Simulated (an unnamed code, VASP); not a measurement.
## PdPt2Se3 in VASP and in the unnamed code

Contents of INCAR:

```
SYSTEM = PdPt2Se3
  PREC = Accurate
  ENCUT = 600
  EDIFF = 1E-7
  ISMEAR = 0
  SIGMA = 0.1
  LREAL = .False.
  LASPH = .True.
  NELM = 60
  ALGO = Fast
  ISIF = 3
  LWAVE = .False.
  LCHARG = .False.
  GGA = PE
  IBRION = 2
  NSW = 100
  EDIFFG = -0.01
```

File KPOINTS:

```
Automatic mesh
0
Gamma
  12 12 4
  0 0 0
```

POSCAR

```
PdPt2Se3
1.0
    3.7552357866      0.0000000000      0.0000000000
   -1.8776178933      3.2521295884      0.0000000000
    0.0000000000      0.0000000000      9.1751045455
Pd Pt Se
1 2 3
Direct
    0.0000000000      0.0000000000      0.0000000000
    0.3333333333      0.6666666667      0.6716524393
    0.6666666667      0.3333333333      0.3283475607
    0.3333333333      0.6666666667      0.1757306313
    0.6666666667      0.3333333333      0.8242693687
    0.0000000000      0.0000000000      0.5000000000
```

Input for the unnamed code:

```yaml
crystal:
  lattice:
    - [3.7552357866, 0.0, 0.0]
    - [-1.8776178933, 3.2521295884, 0.0]
    - [0.0, 0.0, 9.1751045455]
  atoms:
    - { symbol: Pd, position: [0.0, 0.0, 0.0] }
    - { symbol: Pt, position: [0.3333333333, 0.6666666667, 0.6716524393] }
    - { symbol: Pt, position: [0.6666666667, 0.3333333333, 0.3283475607] }
    - { symbol: Se, position: [0.3333333333, 0.6666666667, 0.1757306313] }
    - { symbol: Se, position: [0.6666666667, 0.3333333333, 0.8242693687] }
    - { symbol: Se, position: [0.0, 0.0, 0.5] }
basis:
  ecutwfc: 420
kpoints:
  mp_grid: { grid: [12, 12, 4] }
hamiltonian:
  xc: pbe
scf:
  occupations: { method: gaussian, width: 0.1 }
output:
  forces: true
  stress: true
  eigenvalues: true
relax:
  adjacent_minimum: "off"
  f_tol: 0.01
  max_steps: 80
  cell: { stress_tol: 0.05 }
```

Change from the starting cell: species swapped into the Mn2NiO3 type (P-3m1, No. 164).

Alike in both runs: task relaxation of cell and atoms; functional PBE; k mesh 12 × 12 × 4; occupations gaussian, width 0.1 eV; no spin polarisation.

```csv
,VASP,unnamed code
version,VASP 6.6.1,unnamed code
potentials or method,"VASP PAW PBE potentials, release 64 (Pd, Pt, Se)","scalar-relativistic, plane waves, PAW"
plane-wave cutoff (eV),600,420
valence electrons in the cell,48,102
```

The unnamed code gave:

- gap on the k mesh at the Fermi level, each at its own relaxed structure (eV): none
- relaxed volume (Å³/atom): 18.58
- relaxed length of the cell vector where the two differ most in proportion (Å): 9.191

Task: Estimate VASP's values.

Result: gap on the k mesh at the Fermi level, each at its own relaxed structure (eV): none; relaxed volume (Å³/atom): 18.58; relaxed length of the cell vector where the two differ most in proportion (Å): 9.171.

A gap of «none» marks a metal or a gap that the smearing closes. VASP's potentials hold 48 valence electrons a cell and the unnamed code's 102, so a difference there can come from the potentials and not from the codes.

Neither program's run includes spin-orbit coupling.

Time and hardware:

- unnamed code: 149 s of wall time on 1 thread of an Intel Xeon at 2.7 GHz, started by `dft run input.yaml --threads 1 --pin off --max-ram 2560MiB --backend cpu --events-out ev --progress --plain --runs-dir out`.

Each time is that of a single run on a host shared with other jobs, which can slow it. The unnamed code's time covers its whole relaxation, of 6 steps. The unnamed code was a development build.
